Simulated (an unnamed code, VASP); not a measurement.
Two plane-wave programs on WS2

INCAR

```
SYSTEM = WS2
  PREC = Accurate
  ENCUT = 520
  EDIFF = 1E-6
  ISMEAR = 0
  SIGMA = 0.05
  LREAL = .FALSE.
  LASPH = .TRUE.
  NELM = 80
  ALGO = Normal
  ISIF = 2
  LWAVE = .FALSE.
  LCHARG = .FALSE.
  GGA = PE
  IVDW = 12
  NBANDS = 35
```

File KPOINTS:

```
regular mesh
0
G
  10 10 3
  0 0 0
```

File POSCAR:

```
WS2
1.0
   -3.1542061832      0.0000000000      0.0000000000
   -1.5771030916     -2.7316226834      0.0000000000
   -1.2616824733      0.0000000000     12.1399091344
W S
2 4
Direct
    0.2333333333      0.3333333333      0.2500000000
    0.3666666667      0.6666666667      0.7500000000
    0.0852183651      0.3333333333      0.6202874207
    0.6185516984      0.6666666667      0.1202874207
   -0.0185516984      0.3333333333      0.8797125793
    0.5147816349      0.6666666667      0.3797125793
```

Input for the unnamed code:

```yaml
crystal:
  lattice:
    - [-3.1542061832, 0.0, 0.0]
    - [-1.5771030916, -2.7316226834, 0.0]
    - [-1.2616824733, 0.0, 12.1399091344]
  atoms:
    - { symbol: W, position: [0.2333333333, 0.3333333333, 0.25] }
    - { symbol: W, position: [0.3666666667, 0.6666666667, 0.75] }
    - { symbol: S, position: [0.0852183651, 0.3333333333, 0.6202874207] }
    - { symbol: S, position: [0.6185516984, 0.6666666667, 0.1202874207] }
    - { symbol: S, position: [-0.0185516984, 0.3333333333, 0.8797125793] }
    - { symbol: S, position: [0.5147816349, 0.6666666667, 0.3797125793] }
basis:
  ecutwfc: 420
kpoints:
  mp_grid: { grid: [10, 10, 3] }
hamiltonian:
  xc: pbe
  dispersion: d3bj
scf:
  occupations: { method: gaussian, width: 0.05 }
output:
  forces: true
  stress: true
  eigenvalues: true
```

Alike in both runs: task single point; functional PBE; dispersion D3(BJ); k mesh 10 × 10 × 3; occupations gaussian, width 0.05 eV; no spin polarisation.

|  | VASP | unnamed code |
| --- | --- | --- |
| version | VASP 6.6.1 | unnamed code |
| potentials or method | VASP PAW PBE potentials, release 64 (W_sv, S) | scalar-relativistic, plane waves, PAW |
| plane-wave cutoff (eV) | 520 | 420 |
| valence electrons in the cell | 52 | 52 |

|  | VASP | unnamed code | unnamed code less VASP |
| --- | --- | --- | --- |
| gap on the k mesh at the Fermi level (eV) | 0.92 | 0.90 | -0.018 |
| least direct gap on the mesh (eV) | 2.13 | 2.12 | -0.014 |
| pressure (GPa) | 0.5 | 0.5 | +0.03 |
| traceless stress, the component that is largest in VASP (GPa) | -0.89 | -0.89 | -0.001 |
| rms of the force components (eV/Å) | 0.095 | 0.095 | +0.0003 |

Atom by atom the forces differ by 0.001 eV/Å (rms over components).

Neither program's run includes spin-orbit coupling.

How long it took:

- unnamed code: 12 s of wall time on 2 threads of an Arm Neoverse V2, started by `dft run input.yaml --threads 2 --pin off --max-ram 5120MiB --backend cpu --events-out ev --progress --plain --runs-dir out`.

Each time is that of a single run on a host shared with other jobs, which can slow it. A time includes anything else that the run computed. The unnamed code was a development build.
